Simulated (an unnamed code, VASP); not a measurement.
**Two plane-wave programs on AgI**

```xyz
2
Lattice="0.0000 3.1928 3.1928 3.1928 0.0000 3.1928 3.1928 3.1928 0.0000" Properties=species:S:1:pos:R:3 pbc="T T T"
Ag    0.0000    0.0000    0.0000
I     4.7891    4.7891    4.7891
```

Alike in both runs: task single point; functional PBEsol; k mesh 6 × 6 × 6; occupations gaussian, width 0.05 eV; non-collinear spin, spin-orbit coupling.

|  | VASP | unnamed code |
| --- | --- | --- |
| version | VASP 6.6.1 | unnamed code |
| potentials or method | VASP PAW PBE potentials, release 64 (Ag, I) | plane waves, PAW |
| plane-wave cutoff (eV) | 500 | 420 |
| valence electrons in the cell | 18 | 36 |

```csv
,VASP,unnamed code,unnamed code less VASP
pressure (GPa),1.1,1.1,+0.03
```

VASP's potentials were made for PBE, not for PBEsol. With one functional, cell and mesh, what is left measures potentials, basis and numerics. VASP's potentials hold 18 valence electrons a cell and the unnamed code's 36, so a difference there can come from the potentials and not from the codes.

How long it took:

- unnamed code: 21 s of wall time on 4 threads of an Intel Xeon 6975P-C (Granite Rapids), started by `dft run input.yaml --threads 4 --pin off --max-ram 9216MiB --backend cpu --events-out ev --progress --plain --runs-dir out`.

Each run was timed once on a shared host, so it is rough. A run may also have computed things that aren't shown. The unnamed code was a development build.
